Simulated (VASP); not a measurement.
Write the native input for VASP 6.6.1 that does the following.

- Task: single point
- Functional: PBE
- Potentials or basis: VASP PAW PBE potentials, release 64 (S, Mg)
- Cutoff: 520 eV
- k mesh: 2 × 2 × 4
- Occupations: gaussian, width 0.05 eV
- Spin: no spin polarisation
- Dipole correction: no
- Further INCAR settings: ALGO = Normal; EDIFF = 1e-06; NBANDS = 24

The structure of Mg3S4 lies in POSCAR:

```
Mg3S4
1.0
    0.0000000000      5.2033000000      5.2033000000
    5.2033000000      0.0000000000      5.2033000000
    2.6016500000      2.6016500000      0.0000000000
S Mg
4 3
Direct
    0.2500000000      0.2500000000      0.5000000000
    0.2500000000      0.7500000000      0.5000000000
    0.7500000000      0.2500000000      0.5000000000
    0.7500000000      0.7500000000      0.5000000000
    0.0789088655      0.2315521880      0.1895145389
    0.5000000000      0.0000000000      0.0000000000
    0.5000000000      0.5000000000      0.0000000000
```

These files were run (other wordings do the same):

INCAR

```
SYSTEM = Mg3S4
ALGO = Normal
EDIFF = 1E-6
ENCUT = 520
GGA = PE
GGA_COMPAT = .False.
ISIF = 2
ISMEAR = 0
LASPH = .True.
LCHARG = .True.
LELF = .True.
LREAL = .False.
LVHAR = .True.
LWAVE = .False.
NBANDS = 24
NELM = 120
PREC = Accurate
SIGMA = 0.05
```

KPOINTS

```
k-points
0
Gamma
  2 2 4
  0 0 0
```

Potentials or basis: VASP PAW PBE potentials, release 64 (S, Mg).

Launch:

```sh
$ cat potpaw_PBE.64/S/POTCAR potpaw_PBE.64/Mg/POTCAR > POTCAR
$ mpirun -np 1 vasp_std > vasp.out
```

Results of the run:

- Pressure: 7.3 GPa
- Largest force: 4.811 eV/Å
- Band gap on the k mesh: zero (bands 15 and 16 overlap by 0.84 eV)

Caveat: the k points lie up to 0.52 Å⁻¹ apart, too coarse for converged energies and pressures of a metal; forces of over 1 eV/Å act on the atoms, so gaps and moduli don't describe the material at rest.

Run time: 59 s on 1 thread of Intel Xeon 8481C, on a shared host, peak memory 0.28 GiB.
